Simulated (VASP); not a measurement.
Set up this calculation in VASP 6.6.1, as the native input.

```
Task                            : G0W0 quasiparticle levels
Functional                      : PBE
Potentials or basis             : VASP PAW PBE potentials, release 64 (Ba_sv_GW, S_GW)
Cutoff                          : 500 eV
k mesh                          : 4 × 4 × 4
Occupations                     : gaussian, width 0.01 eV
Spin                            : no spin polarisation
Dipole correction               : no
GW scheme                       : G0W0
GW iterations                   : 1
Cutoff of the response function : 150
Frequency points                : 48
Empty bands                     : 88
Further INCAR settings          : ALGO = EVGW0; EDIFF = 1e-08; NBANDS = 96
```

Crystal: BaS.

```
Ba S
1.0
     0.00000    3.21191    3.21191
     3.21191    0.00000    3.21191
     3.21191    3.21191    0.00000
Ba S
1 1
Direct
  0.00000 0.00000 0.00000
  0.50000 0.50000 0.50000
```

These files were run (other wordings do the same):

POSCAR

```
BaS
1.0
    0.0000000000      3.2119099264      3.2119099264
    3.2119099264      0.0000000000      3.2119099264
    3.2119099264      3.2119099264      0.0000000000
Ba S
1 1
Direct
    0.0000000000      0.0000000000      0.0000000000
    0.5000000000      0.5000000000      0.5000000000
```

INCAR.step1

```
SYSTEM = BaS
PREC = Accurate
ENCUT = 500
EDIFF = 1E-8
ISMEAR = 0
SIGMA = 0.01
LREAL = .False.
LASPH = .True.
NELM = 60
ALGO = Normal
LWAVE = .True.
LCHARG = .False.
GGA = PE
```

INCAR.step2

```
SYSTEM = BaS
PREC = Accurate
ENCUT = 500
EDIFF = 1E-8
ISMEAR = 0
SIGMA = 0.01
LREAL = .False.
LASPH = .True.
NELM = 1
ALGO = Exact
LWAVE = .True.
LCHARG = .False.
GGA = PE
NBANDS = 96
LOPTICS = .True.
ISTART = 1
```

INCAR.step3

```
SYSTEM = BaS
PREC = Accurate
ENCUT = 500
EDIFF = 1E-8
ISMEAR = 0
SIGMA = 0.01
LREAL = .False.
LASPH = .True.
ALGO = EVGW0
LWAVE = .False.
LCHARG = .False.
GGA = PE
NELMGW = 1
NBANDS = 96
ENCUTGW = 150.0
NOMEGA = 48
PRECFOCK = Fast
ISTART = 1
NBANDSGW = 16
```

KPOINTS

```
Automatic mesh
0
Gamma
  4 4 4
  0 0 0
```

Potentials or basis: VASP PAW PBE potentials, release 64 (Ba_sv_GW, S_GW).

Launch:

```bash
$ cat potpaw_PBE.64/Ba_sv_GW/POTCAR potpaw_PBE.64/S_GW/POTCAR > POTCAR
$ cp INCAR.step1 INCAR
$ mpirun -np 1 vasp_std > vasp.out
$ cp INCAR.step2 INCAR
$ mpirun -np 1 vasp_std > vasp.out
$ cp INCAR.step3 INCAR
$ mpirun -np 1 vasp_std > vasp.out
```

It gave:

| Property | Result |
| --- | --- |
| Band gap on the k mesh, mean-field level | 2.23 eV, indirect (least direct gap 2.34 eV) |
| Quasiparticle gap | 3.40 eV |
| Least direct quasiparticle gap | 3.55 eV |

Caveat: the k points lie up to 0.42 Å⁻¹ apart; bands, screening cutoff and mesh are small and nothing is extrapolated, so the quasiparticle values aren't converged; spin-orbit coupling is left out, which moves the levels of the heavy elements.

Run time: 2.4 min on 1 thread of Intel(R) Xeon(R) 6975P-C (Granite Rapids) (shared host), peak memory 0.83 GiB.
